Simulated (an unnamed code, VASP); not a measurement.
# HfHO2: VASP beside the unnamed code

```
CELL_PARAMETERS angstrom
3.24292 0.00000 0.00000
-1.62146 2.80845 0.00000
0.00000 0.00000 18.94708
ATOMIC_POSITIONS crystal
Hf 0.00000 0.00000 0.26250
O 0.33333 0.66667 0.31388
O 0.66667 0.33333 0.21111
H 0.77778 0.22222 0.40096
```

Alike in both runs: task single point; functional PBE; dispersion D3(BJ); k mesh 9 × 9 × 1; occupations gaussian, width 0.05 eV; collinear spin.

```csv
,VASP,unnamed code
version,VASP 6.6.1,unnamed code
potentials or method,"VASP PAW PBE potentials, release 64 (Hf_pv, O, H)","scalar-relativistic, plane waves, PAW"
plane-wave cutoff (eV),520,420
valence electrons in the cell,23,39
```

|  | VASP | unnamed code | unnamed code less VASP |
| --- | --- | --- | --- |
| gap on the k mesh at the Fermi level (eV) | 2.57 | 2.57 | -0.004 |
| least direct gap on the mesh (eV) | 3.20 | 3.22 | +0.025 |
| rms of the force components (eV/Å) | 0.190 | 0.132 | -0.0586 |
| net moment per atom (μB) | 0.25 | 0.25 | 0.000 |
| size of the moment on the site where the two differ most (μB) | 0.38 | 0.73 | +0.353 |

Site moments also hang on the region over which each program counts them. Atom by atom the forces differ by 0.084 eV/Å (rms over components). VASP's potentials hold 23 valence electrons a cell and the unnamed code's 39, so a difference there can come from the potentials and not from the codes. The unnamed code's warnings: stability check not made.

Neither program's run includes spin-orbit coupling.

Run times:

- unnamed code: 25 s of wall time on 1 thread of an Arm Neoverse V2, started by `dft run input.yaml --threads 1 --pin off --max-ram 3072MiB --backend cpu --events-out ev --progress --plain --runs-dir out`.

Each time is that of a single run on a shared host, so it is rough. A time includes anything else that the run computed. The unnamed code was a development build.
